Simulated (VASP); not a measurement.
A run of VASP 6.6.1:

Contents of INCAR:

```
SYSTEM = ScAl4
ALGO = Fast
EDIFF = 1E-6
ENCUT = 520
GGA = PE
ISIF = 2
ISMEAR = 0
LASPH = .TRUE.
LCHARG = .TRUE.
LELF = .TRUE.
LREAL = .FALSE.
LVHAR = .TRUE.
LWAVE = .FALSE.
NBANDS = 34
NELM = 80
PREC = Accurate
SIGMA = 0.1
```

File KPOINTS:

```
k-points
0
G
  6 6 1
  0 0 0
```

POSCAR

```
ScAl4
1.0
    2.8706007700      0.0000000000      0.0000000000
   -1.4353003800      2.4860131900      0.0000000000
    0.0000000000      0.0000000000     22.6825739300
Sc Al
2 8
Direct
    0.3333333300      0.6666666700      0.7500000000
    0.6666666700      0.3333333300      0.2500000000
    0.3333333300      0.6666666700      0.9500000000
    0.3333333300      0.6666666700      0.1500000000
    0.3333333300      0.6666666700      0.3500000000
    0.3333333300      0.6666666700      0.5500000000
    0.6666666700      0.3333333300      0.0500000000
    0.6666666700      0.3333333300      0.4500000000
    0.6666666700      0.3333333300      0.6500000000
    0.6666666700      0.3333333300      0.8500000000
```

Potentials or basis: VASP PAW PBE potentials, release 64 (Sc_sv, Al).

Command:

```sh
$ cat potpaw_PBE.64/Sc_sv/POTCAR potpaw_PBE.64/Al/POTCAR > POTCAR
$ mpirun -np 1 vasp_std > vasp.out
```

Hardware: 1 thread of Intel(R) Xeon(R) 6975P-C (Granite Rapids), with other jobs on the host.

Task: Estimate the wall time of this run.

Result: It took 34 s on 1 thread of Intel(R) Xeon(R) 6975P-C (Granite Rapids), with other jobs on the host, peak memory 0.31 GiB. Counts: scf iterations 16, k points 7.
